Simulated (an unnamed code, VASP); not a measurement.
# Two plane-wave programs on WSe2

```
CELL_PARAMETERS angstrom
-3.27115 0.00000 0.00000
-1.63558 -2.83290 0.00000
-2.45336 -1.41645 13.22067
ATOMIC_POSITIONS crystal
W 0.05168 0.05168 0.56330
W 0.63502 0.63502 0.06330
Se 0.86499 0.86499 0.93669
Se 0.44832 0.44832 0.43669
Se 0.23838 0.23838 0.18991
Se 0.32171 0.32171 0.68991
```

Alike in both runs: task single point; functional PBEsol; k mesh 9 × 9 × 2; occupations gaussian, width 0.05 eV; no spin polarisation.

```csv
,VASP,unnamed code
version,VASP 6.6.1,unnamed code
potentials or method,"VASP PAW PBE potentials, release 64 (W_sv, Se)","scalar-relativistic, plane waves, PAW"
plane-wave cutoff (eV),520,420
valence electrons in the cell,52,92
```

|  | VASP | unnamed code | unnamed code less VASP |
| --- | --- | --- | --- |
| gap on the k mesh at the Fermi level (eV) | none | none | - |
| pressure (GPa) | 16.6 | 16.1 | -0.54 |
| traceless stress, the component that is largest in VASP (GPa) | 19.84 | 19.58 | -0.259 |
| rms of the force components (eV/Å) | 6.145 | 6.083 | -0.0617 |

VASP's potentials were made for PBE, not for PBEsol. Atom by atom the forces differ by 0.068 eV/Å (rms over components). A gap of «none» marks a metal or a gap that the smearing closes. VASP's potentials hold 52 valence electrons a cell and the unnamed code's 92, so a difference there can come from the potentials and not from the codes.

Spin-orbit coupling is off throughout.

Run times:

|  | VASP | unnamed code |
| --- | --- | --- |
| wall time | not given | 19 s |
| run on | 1 core | 2 threads |
| processor | AMD EPYC 9R45 (Zen 5) | AMD EPYC 7R43 (Zen 3) |
| launch command | `mpirun -np 1 vasp_std > vasp.out` | `dft run input.yaml --threads 2 --pin off --max-ram 5120MiB --backend cpu --events-out ev --progress --plain --runs-dir out` |

Each run was timed once on a shared host, so it is rough. A run may also have computed things that aren't shown. The unnamed code was a development build. These times show the scale of the cost.
